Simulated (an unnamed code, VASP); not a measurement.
## Two plane-wave programs on CdO3

```
CELL_PARAMETERS angstrom
3.28178 0.00000 0.00000
0.00000 3.28178 0.00000
0.00000 0.00000 10.83436
ATOMIC_POSITIONS crystal
Cd 0.00000 0.50000 0.88708
Cd 0.50000 0.00000 0.11292
O 0.50000 0.00000 0.44394
O 0.50000 0.00000 0.55615
O 0.00000 0.50000 0.55606
O 0.00000 0.50000 0.44385
O 0.50000 0.00000 0.88937
O 0.00000 0.50000 0.11063
```

Alike in both runs: functional PBE; k mesh 12 × 12 × 4; occupations gaussian, width 0.01 eV; no spin polarisation.

The unnamed code relaxed the structure, and its values are those at the end. VASP's run is a single point on that final structure, the one shown.

```csv
,VASP,unnamed code
version,VASP 6.6.1,unnamed code
potentials or method,"VASP PAW PBE potentials, release 64 (Cd, O)","scalar-relativistic, plane waves, PAW"
plane-wave cutoff (eV),600,420
valence electrons in the cell,60,76
```

The unnamed code gave:

```
gap on the k mesh at the Fermi level (eV) : none
pressure (GPa)                            : 0.0
rms of the force components (eV/Å)        : 0.000
```

**Question.** Which values does VASP return?

**Answer.** gap on the k mesh at the Fermi level (eV): none; pressure (GPa): 1.6; rms of the force components (eV/Å): 0.486.

A gap of «none» marks a metal or a gap that the smearing closes. VASP's potentials hold 60 valence electrons a cell and the unnamed code's 76, so a difference there can come from the potentials and not from the codes.

Noted on VASP's run: the standard files for N, O and F lose accuracy on very short bonds.

How long it took:

- unnamed code: 59 s of wall time on 1 thread of an Intel Xeon Platinum 8259CL (Skylake/Cascade Lake), started by `dft run input.yaml --threads 1 --pin off --max-ram 2560MiB --backend cpu --events-out ev --progress --plain --runs-dir out`.

Each time is that of a single run on a shared host, so it is rough. The unnamed code's time covers its whole relaxation, of 2 steps. The unnamed code was a development build. These times show the scale of the cost.
